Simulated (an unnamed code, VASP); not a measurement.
**InAs: VASP beside the unnamed code**

```
CELL_PARAMETERS angstrom
0.00000 2.84787 2.84787
2.84787 0.00000 2.84787
2.84787 2.84787 0.00000
ATOMIC_POSITIONS crystal
In 0.48882 0.51118 0.51118
As 0.01714 0.98286 0.98286
```

Change from the starting cell: mode 4 frozen in at -0.096 Å, equal normal strain along x, y and z +0.0167.

Alike in both runs: task single point; functional LDA; k mesh 14 × 14 × 14; occupations gaussian, width 0.15 eV; no spin polarisation.

|  | VASP | unnamed code |
| --- | --- | --- |
| version | VASP 6.6.1 | unnamed code |
| potentials or method | VASP PAW LDA potentials, release 64 (In_d, As), cutoff 500 eV | scalar-relativistic, plane waves, PAW |
| valence electrons in the cell | 18 | 28 |

```tsv
	VASP	unnamed code	unnamed code less VASP
gap on the k mesh at the Fermi level (eV)	none	none	-
pressure (GPa)	-2.6	-2.8	-0.23
traceless stress, the component that is largest in VASP (GPa)	1.80	1.79	-0.014
rms of the force components (eV/Å)	0.214	0.208	-0.0055
```

LDA's correlation is that of Perdew and Zunger in VASP and of Perdew and Wang (1992) in the unnamed code. Atom by atom the forces differ by 0.005 eV/Å (rms over components). A gap of «none» marks a metal or a gap that the smearing closes. VASP's potentials hold 18 valence electrons a cell and the unnamed code's 28, so a difference there can come from the potentials and not from the codes.

Cost of the runs:

- unnamed code: 34 s of wall time on 1 thread of an Arm Neoverse N1, started by `dft run input.yaml --threads 1 --pin off --max-ram 2048MiB --backend cpu --events-out ev --progress --plain --runs-dir out`.

Each run was timed once on a shared host, so it is rough. A run may also have computed things that aren't shown. The unnamed code was a development build.
